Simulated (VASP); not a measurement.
Wanted: the native input for a VASP 6.6.1 run.

```
Task                   : single point
Functional             : r2SCAN
Potentials or basis    : VASP PAW PBE potentials, release 64 (Cd_sv_GW, S)
Cutoff                 : 700 eV
k mesh                 : 6 × 6 × 4
Occupations            : gaussian, width 0.01 eV
Spin                   : no spin polarisation
Dipole correction      : no
Further INCAR settings : ALGO = Normal; EDIFF = 1e-06; NBANDS = 34
```

CdS:

```xyz
4
Lattice="3.8022 0.0000 0.0000 -1.9011 3.2928 0.0000 0.0000 0.0000 6.3802" Properties=species:S:1:pos:R:3 pbc="T T T"
Cd    0.0000    0.0000    0.0000
Cd    0.0000    0.0000    3.1901
S     0.0000    2.1952    1.5950
S     1.9011    1.0976    4.7851
```

One way to write it, as run:

POSCAR

```
CdS
1.0
    3.8022405381      0.0000000000      0.0000000000
   -1.9011202691      3.2928368973      0.0000000000
    0.0000000000      0.0000000000      6.3801623673
Cd S
2 2
Direct
    0.0000000000      0.0000000000      0.0000000000
    0.0000000000      0.0000000000      0.5000000000
    0.3333333333      0.6666666667      0.2500000000
    0.6666666667      0.3333333333      0.7500000000
```

INCAR.step1

```
ALGO     = Normal         # electronic algorithm
EDIFF    = 1E-5           # SCF threshold, eV
ENCUT    = 700            # plane-wave cutoff, eV
GGA      = PE             # functional
GGA_COMPAT= F            
ISMEAR   = 0              # smearing method
LASPH    = T              # aspherical terms in the spheres
LCHARG   = F              # write CHGCAR
LREAL    = F              # projectors in reciprocal space
LWAVE    = T              # write WAVECAR
NBANDS   = 34             # bands
NELM     = 120            # most SCF steps
PREC     = Accurate       # precision mode
SIGMA    = 0.01           # smearing width, eV
```

INCAR.step2

```
ALGO     = Normal         # electronic algorithm
EDIFF    = 1E-6           # SCF threshold, eV
ENCUT    = 700            # plane-wave cutoff, eV
GGA_COMPAT= F            
ISIF     = 2              # what is computed and relaxed
ISMEAR   = 0              # smearing method
ISTART   = 1            
LASPH    = T              # aspherical terms in the spheres
LCHARG   = F              # write CHGCAR
LMIXTAU  = T            
LREAL    = F              # projectors in reciprocal space
LWAVE    = F              # write WAVECAR
METAGGA  = R2SCAN         # meta-GGA
NBANDS   = 34             # bands
NELM     = 120            # most SCF steps
PREC     = Accurate       # precision mode
SIGMA    = 0.01           # smearing width, eV
```

KPOINTS

```
k-points
0
Gamma
  6 6 4
```

Potentials or basis: VASP PAW PBE potentials, release 64 (Cd_sv_GW, S).

The run is started by

```console
$ cat potpaw_PBE.64/Cd_sv_GW/POTCAR potpaw_PBE.64/S/POTCAR > POTCAR
$ cp INCAR.step1 INCAR
$ mpirun -np 1 vasp_std > vasp.out
$ cp INCAR.step2 INCAR
$ mpirun -np 1 vasp_std > vasp.out
```

Results of the run:

```yaml
Pressure: 2.6 GPa
Band_gap_on_the_k_mesh: 1.41 eV
```

Caveat: the PAW data sets were made with another functional, which shifts forces and pressure a little.

Run time: 7.4 min on 1 thread of Intel(R) Xeon(R) 6975P-C (Granite Rapids), with other jobs on the host, peak memory 0.33 GiB.
